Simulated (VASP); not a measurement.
# Te2Mo (Fm-3m) in VASP: notebook

Te2Mo is run at these levels: PBE; tasks: single point.

Everything below comes from runs of VASP 6.6.1. Logs are shortened: lines on timing, memory, paths and dates and some standing lists are left out, and cuts for length are marked.

## 1. The cell of the first run

Symmetry: Fm-3m, No. 225, cubic system. Conventional cell: a = 6.677 Å, b = 6.677 Å, c = 6.677 Å, α = 90.00°, β = 90.00°, γ = 90.00°. Within 3.8 Å of Te (site symmetry -43m) lie 4 Mo at 2.89 Å and 6 Te at 3.34 Å. Within 3.8 Å of Mo (site symmetry m-3m) lie 8 Te at 2.89 Å.

## 2. Single point, PBE

File INCAR:

```
ALGO = Normal
EDIFF = 1E-6
ENCUT = 500
GGA = PE
GGA_COMPAT = False
ISIF = 2
ISMEAR = 0
LASPH = True
LCHARG = False
LREAL = False
LWAVE = False
NBANDS = 20
NELM = 120
PREC = Accurate
SIGMA = 0.1
```

File KPOINTS:

```
k-points
0
Gamma
  4 4 4
```

File POSCAR:

```
Te2Mo
1.0
    0.0000000000      3.3384274311      3.3384274311
    3.3384274311      0.0000000000      3.3384274311
    3.3384274311      3.3384274311      0.0000000000
Te Mo
2 1
Direct
    0.2500000000      0.2500000000      0.2500000000
    0.7500000000      0.7500000000      0.7500000000
    0.0000000000      0.0000000000      0.0000000000
```

Potentials or basis: VASP PAW PBE potentials, release 64 (Te, Mo_sv).

Command:

```
> cat potpaw_PBE.64/Te/POTCAR potpaw_PBE.64/Mo_sv/POTCAR > POTCAR
> mpirun -np 1 vasp_std > vasp.out
```

OUTCAR:

```text
EDIFF = 1E-6
   ENCUT = 500
   GGA = PE
   ISIF = 2
   ISMEAR = 0
   LASPH = True
   LREAL = False
   NELM = 120
   PREC = Accurate

 ion  position               nearest neighbor table
   1  0.250  0.250  0.250-   3 2.89   3 2.89   3 2.89   3 2.89   2 3.34   2 3.34   2 3.34   2 3.34
                             2 3.34   2 3.34
   2  0.750  0.750  0.750-   3 2.89   3 2.89   3 2.89   3 2.89   1 3.34   1 3.34   1 3.34   1 3.34
                             1 3.34   1 3.34
   3  0.000  0.000  0.000-   2 2.89   2 2.89   2 2.89   1 2.89   2 2.89   1 2.89   1 2.89   1 2.89

  LATTYP: Found a face centered cubic cell.
 ALAT       =     6.6768548622

  Lattice vectors:

 A1 = (   0.0000000000,   3.3384274311,   3.3384274311)
 A2 = (   3.3384274311,   0.0000000000,   3.3384274311)
 A3 = (   3.3384274311,   3.3384274311,   0.0000000000)

Analysis of symmetry for initial positions (statically):
=====================================================================
 Subroutine PRICEL returns:
 Original cell was already a primitive cell.

 Routine SETGRP: Setting up the symmetry group for a
 face centered cubic supercell.

 Subroutine GETGRP returns: Found 48 space group operations
 (whereof 48 operations were pure point group operations)
 out of a pool of 48 trial point group operations.

The static configuration has the point symmetry O_h .

Analysis of symmetry for dynamics (positions and initial velocities):
=====================================================================
 Subroutine PRICEL returns:
 Original cell was already a primitive cell.

 Routine SETGRP: Setting up the symmetry group for a
 face centered cubic supercell.

 Subroutine GETGRP returns: Found 48 space group operations
 (whereof 48 operations were pure point group operations)
 out of a pool of 48 trial point group operations.

The dynamic configuration has the point symmetry O_h .

 Subroutine INISYM returns: Found 48 space group operations
 (whereof 48 operations are pure point group operations),
 and found     1 'primitive' translations

----------------------------------------------------------------------------------------

                                     Primitive cell

  volume of cell :      74.4142

  direct lattice vectors                    reciprocal lattice vectors
     0.000000000  3.338427431  3.338427431    -0.149771115  0.149771115  0.149771115
     3.338427431  0.000000000  3.338427431     0.149771115 -0.149771115  0.149771115
     3.338427431  3.338427431  0.000000000     0.149771115  0.149771115 -0.149771115

  length of vectors
     4.721249350  4.721249350  4.721249350     0.259411181  0.259411181  0.259411181

  position of ions in fractional coordinates (direct lattice)
     0.250000000  0.250000000  0.250000000
     0.750000000  0.750000000  0.750000000
     0.000000000  0.000000000  0.000000000

  ion indices of the primitive-cell ions
   primitive index   ion index
                 1           1
                 2           2
                 3           3

----------------------------------------------------------------------------------------

 KPOINTS: k-points

Automatic generation of k-mesh.
 Grid dimensions read from file:
 generate k-points for:    4    4    4

 Generating k-lattice:

  Cartesian coordinates                     Fractional coordinates (reciprocal lattice)
    -0.037442779  0.037442779  0.037442779     0.250000000  0.000000000  0.000000000
     0.037442779 -0.037442779  0.037442779     0.000000000  0.250000000  0.000000000
     0.037442779  0.037442779 -0.037442779     0.000000000  0.000000000  0.250000000

  Length of vectors
     0.064852795  0.064852795  0.064852795

  Shift w.r.t. Gamma in fractional coordinates (k-lattice)
     0.000000000  0.000000000  0.000000000

 Subroutine IBZKPT returns following result:
 ===========================================

 Found      8 irreducible k-points:

 Following reciprocal coordinates:
            Coordinates               Weight
  0.000000  0.000000  0.000000      1.000000
  0.250000  0.000000  0.000000      8.000000
  0.500000  0.000000  0.000000      4.000000
  0.250000  0.250000  0.000000      6.000000
  0.500000  0.250000  0.000000     24.000000
 -0.250000  0.250000  0.000000     12.000000
  0.500000  0.500000  0.000000      3.000000
 -0.250000  0.500000  0.250000      6.000000
   k-points           NKPTS =      8   k-points in BZ     NKDIM =      8   number of bands    NBANDS=     20
   number of dos      NEDOS =    301   number of ions     NIONS =      3
   total plane-waves  NPLWV =  46656
   dimension x,y,z NGX =    36 NGY =   36 NGZ =   36
   dimension x,y,z NGXF=    72 NGYF=   72 NGZF=   72
   ions per type =               2   1
   NGX,Y,Z   is equivalent  to a cutoff of  12.68, 12.68, 12.68 a.u.
   NGXF,Y,Z  is equivalent  to a cutoff of  25.35, 25.35, 25.35 a.u.
 SYSTEM =  unknown system
   PREC   = accura    normal or accurate (medium, high low for compatibility)
   ISTART =      0    job   : 0-new  1-cont  2-samecut
   ICHARG =      2    charge: 1-file 2-atom 10-const
   ISPIN  =      1    spin polarized calculation?
   LNONCOLLINEAR =      F non collinear calculations
   LSORBIT =      F    spin-orbit coupling
   LASPH  =      T    aspherical Exc in radial PAW
   ENCUT  =  500.0 eV  36.75 Ry    6.06 a.u.   8.61  8.61  8.61*2*pi/ulx,y,z
   NELM   =    120;   NELMIN=  2; NELMDL= -5     # of ELM steps
   EDIFF  = 0.1E-05   stopping-criterion for ELM
   LREAL  =      F    real-space projection
   EDIFFG = 0.1E-04   stopping-criterion for IOM
   NSW    =      0    number of steps for IOM
   IBRION =     -1    ionic relax: 0-MD 1-quasi-New 2-CG
   NFREE  =      0    steps in history (QN), initial steepest desc. (CG)
   ISIF   =      2    stress and relaxation
   ISYM   =      2    0-nonsym 1-usesym 2-fastsym
   POTIM  = 0.5000    time-step for ionic-motion
   TEBEG  =    0.0;   TEEND  =   0.0 temperature during run
   PSTRESS=    0.0 pullay stress
   NELECT =      26.0000    total number of electrons
   NUPDOWN=      -1.0000    fix difference up-down
   EMIN   =  10.00;   EMAX   =-10.00  energy-range for DOS
   EFERMI =   0.00;   METHOD = LEGACY
   ISMEAR =     0;   SIGMA  =   0.10  broadening in eV -4-tet -1-fermi 0-gaus
   EFERMI_NEDOS =   21; number of points for ismear=-14 and -15
   IALGO  =     38    algorithm
   IMIX   =      4    mixing-type and parameters
     AMIX     =   0.40;   BMIX     =  1.00
     AMIX_MAG =   1.60;   BMIX_MAG =  1.00
  volume/ion in A,a.u.               =      24.80       167.39
  Fermi-wavevector in a.u.,A,eV,Ry     =   1.153048  2.178945 18.089210  1.329519
  Thomas-Fermi vector in A             =   2.289695
   LORBIT       =      0    0 simple, 1 ext, 2 COOP (PROOUT), +10 PAW based schemes
   GGA     = PE    functional components
   LHFCALC =     F    Hartree Fock is set to
   AEXX    =    0.0000 exact exchange contribution
   IVDW    =     0    specifies the selected vdW correction
   LEPSILON=     F    determine dielectric tensor
   LRPA    =     F    only Hartree local field effects (RPA)
 non-spin polarized calculation
 Gauss-broadening in eV      SIGMA  =   0.10
  energy-cutoff  :      500.00
  volume of cell :       74.41
 maximum number of plane-waves:      1917
 NGX is ok and might be reduce to    36
   NGX = 17   NGY = 17   NGZ = 17

 number of electron      26.0000002 magnetization

 Free energy of the ion-electron system (eV)
  ---------------------------------------------------
  ext. energy  EPLUGINS =         0.00000000
  ---------------------------------------------------
  free energy    TOTEN  =       -16.47715004 eV

  energy without entropy =      -16.45214807  energy(sigma->0) =      -16.46464905

 E-fermi :   8.4711     XC(G=0): -10.5043

 val. band max:        8.3916567660   @ k =   0.5000   0.5000   0.0000
 cond. band min:       8.5059596008   @ k =   0.5000   0.2500   0.0000
 fundamental gap:      0.1143028348
 Fermi energy:         8.4711300748

 k-point     1 :       0.0000    0.0000    0.0000
  band No.  band energies     occupation
      1     -52.0503      2.00000
      2     -26.1636      2.00000
      3     -26.1636      2.00000
      4     -26.1636      2.00000
      5      -4.9676      2.00000
      6      -0.5114      2.00000
[... 12 lines left out ...]
     19      12.0491      0.00000
     20      12.0491      0.00000

 k-point     2 :       0.2500    0.0000    0.0000
  band No.  band energies     occupation
      1     -52.0502      2.00000
      2     -26.1685      2.00000
      3     -26.1643      2.00000
      4     -26.1643      2.00000
      5      -4.4517      2.00000
      6      -1.5528      2.00000
[... 12 lines left out ...]
     19      13.7952      0.00000
     20      13.7952      0.00000

 k-point     3 :       0.5000    0.0000    0.0000
  band No.  band energies     occupation
      1     -52.0500      2.00000
      2     -26.1735      2.00000
      3     -26.1651      2.00000
      4     -26.1651      2.00000
      5      -3.3035      2.00000
      6      -2.9726      2.00000
[... 12 lines left out ...]
     19      15.5145      0.00000
     20      15.6968      0.00000

 k-point     4 :       0.2500    0.2500    0.0000
  band No.  band energies     occupation
      1     -52.0501      2.00000
      2     -26.1687      2.00000
      3     -26.1653      2.00000
      4     -26.1653      2.00000
      5      -4.2984      2.00000
      6      -1.6093      2.00000
[... 12 lines left out ...]
     19      15.1498      0.00000
     20      15.4812      0.00000

 k-point     5 :       0.5000    0.2500    0.0000
  band No.  band energies     occupation
      1     -52.0500      2.00000
      2     -26.1721      2.00000
      3     -26.1676      2.00000
      4     -26.1661      2.00000
      5      -3.3910      2.00000
      6      -2.5456      2.00000
[... 12 lines left out ...]
     19      15.7106      0.00000
     20      16.6606      0.00000

 k-point     6 :      -0.2500    0.2500    0.0000
  band No.  band energies     occupation
      1     -52.0500      2.00000
      2     -26.1707      2.00000
      3     -26.1679      2.00000
      4     -26.1651      2.00000
      5      -3.7088      2.00000
      6      -2.3465      2.00000
[... 12 lines left out ...]
     19      14.7426      0.00000
     20      15.1958      0.00000

 k-point     7 :       0.5000    0.5000    0.0000
  band No.  band energies     occupation
      1     -52.0499      2.00000
      2     -26.1739      2.00000
      3     -26.1670      2.00000
      4     -26.1670      2.00000
      5      -3.3103      2.00000
      6      -2.2880      2.00000
[... 12 lines left out ...]
     19      14.9811      0.00000
     20      15.9866      0.00000

 k-point     8 :      -0.2500    0.5000    0.2500
  band No.  band energies     occupation
      1     -52.0499      2.00000
      2     -26.1704      2.00000
      3     -26.1704      2.00000
      4     -26.1670      2.00000
      5      -2.8709      2.00000
      6      -2.8709      2.00000
[... 12 lines left out ...]
     19      13.7364      0.00000
     20      16.2557      0.00000

------------------------ aborting loop because EDIFF is reached ----------------------------------------

  FORCE on cell =-STRESS in cart. coord.  units (eV):
  Direction    XX          YY          ZZ          XY          YZ          ZX
  --------------------------------------------------------------------------------------
  -------------------------------------------------------------------------------------
  Total       -0.0422841     -0.0422841     -0.0422841     -0.0000000     -0.0000000     -0.0000000
  in kB       -0.9103983     -0.9103983     -0.9103983     -0.0000000     -0.0000000     -0.0000000
  external PRESSURE =      -0.9103983 kB  Pullay stress =       0.0000000 kB

 VOLUME and BASIS-vectors are now :
 -----------------------------------------------------------------------------
  energy-cutoff  :      500.00
  volume of cell :       74.41
      direct lattice vectors                 reciprocal lattice vectors
     0.000000000  3.338427431  3.338427431    -0.149771115  0.149771115  0.149771115
     3.338427431  0.000000000  3.338427431     0.149771115 -0.149771115  0.149771115
     3.338427431  3.338427431  0.000000000     0.149771115  0.149771115 -0.149771115

 POSITION                                       TOTAL-FORCE (eV/Angst)
 -----------------------------------------------------------------------------------
      1.66921      1.66921      1.66921         0.000000      0.000000      0.000000
      5.00764      5.00764      5.00764        -0.000000     -0.000000     -0.000000
      0.00000      0.00000      0.00000         0.000000     -0.000000      0.000000
 -----------------------------------------------------------------------------------
    total drift:                               -0.000000      0.000000      0.000000

  FREE ENERGIE OF THE ION-ELECTRON SYSTEM (eV)
  ---------------------------------------------------
  free  energy   TOTEN  =       -16.4771500359 eV

  energy  without entropy=      -16.4521480739  energy(sigma->0) =      -16.46464905
```

Run time: 19 s. Hardware: 1 thread of Intel Xeon Platinum 8488C (Sapphire Rapids), shared host; peak memory 0.2 GiB.

What came out:

```
Free energy            : -16.4772 eV
Pressure               : -0.1 GPa
Band gap on the k mesh : zero (band 13 reaches 8.80 eV, above the bottom of band 14 at 8.11 eV)
```

Levels at points of the mesh, in eV from the Fermi level:
```tsv
k point	band 10	band 11	band 12	band 13	band 14	band 15	band 16	band 17
(0.00, 0.00, 0.00)	-0.62	-0.62	0.28	0.28	0.28	3.23	3.23	3.23
(0.50, 0.00, 0.00)	-2.38	-2.38	-2.17	-0.36	-0.36	1.29	3.20	3.20
(0.50, 0.50, 0.00)	-1.61	-1.61	-0.74	-0.08	1.28	2.41	3.76	3.76
```

Caveat: the k points lie up to 0.41 Å⁻¹ apart; spin-orbit coupling is left out, which moves the levels of the heavy elements.

## 3. Single point, PBE

This run uses another cell than the first one, of 30.38 Å³/atom, 1.225 times its volume.

File INCAR:

```
SYSTEM = Te2Mo
  ALGO = Normal
  EDIFF = 1E-6
  ENCUT = 500
  GGA = PE
  GGA_COMPAT = .FALSE.
  ISIF = 2
  ISMEAR = 0
  LASPH = .TRUE.
  LCHARG = .FALSE.
  LREAL = .FALSE.
  LWAVE = .FALSE.
  NBANDS = 20
  NELM = 120
  PREC = Accurate
  SIGMA = 0.1
```

File KPOINTS:

```
k-points
0
G
  4 4 4
  0 0 0
```

File POSCAR:

```
Te2Mo
1.0
    0.0000000000      3.5719512200      3.5719512200
    3.5719512200      0.0000000000      3.5719512200
    3.5719512200      3.5719512200      0.0000000000
Te Mo
2 1
Direct
    0.2500000000      0.2500000000      0.2500000000
    0.7500000000      0.7500000000      0.7500000000
    0.0000000000      0.0000000000      0.0000000000
```

Potentials or basis: VASP PAW PBE potentials, release 64 (Te, Mo_sv).

Command:

```
> cat potpaw_PBE.64/Te/POTCAR potpaw_PBE.64/Mo_sv/POTCAR > POTCAR
> mpirun -np 1 vasp_std > vasp.out
```

It took 24 s on 1 thread of Intel Xeon Platinum 8488C (Sapphire Rapids), shared host; peak memory 0.24 GiB.

The run converged. Its results:

| Item | Value |
| --- | --- |
| Free energy | -15.7505 eV |
| Pressure | -11.4 GPa |
| Band gap on the k mesh | zero (band 13 reaches 6.23 eV, above the bottom of band 14 at 5.80 eV) |

Levels at points of the mesh, in eV from the Fermi level:
| k point | band 10 | band 11 | band 12 | band 13 | band 14 | band 15 | band 16 | band 17 |
| --- | --- | --- | --- | --- | --- | --- | --- | --- |
| (0.00, 0.00, 0.00) | -0.39 | -0.39 | 0.02 | 0.02 | 0.02 | 2.33 | 2.33 | 2.33 |
| (0.50, 0.00, 0.00) | -2.02 | -2.02 | -1.98 | -0.23 | -0.23 | 0.66 | 2.33 | 2.33 |
| (0.50, 0.50, 0.00) | -1.35 | -1.35 | -0.46 | -0.03 | 0.66 | 1.58 | 2.71 | 2.71 |

Caveat: the k points lie up to 0.38 Å⁻¹ apart; spin-orbit coupling is left out, which moves the levels of the heavy elements.
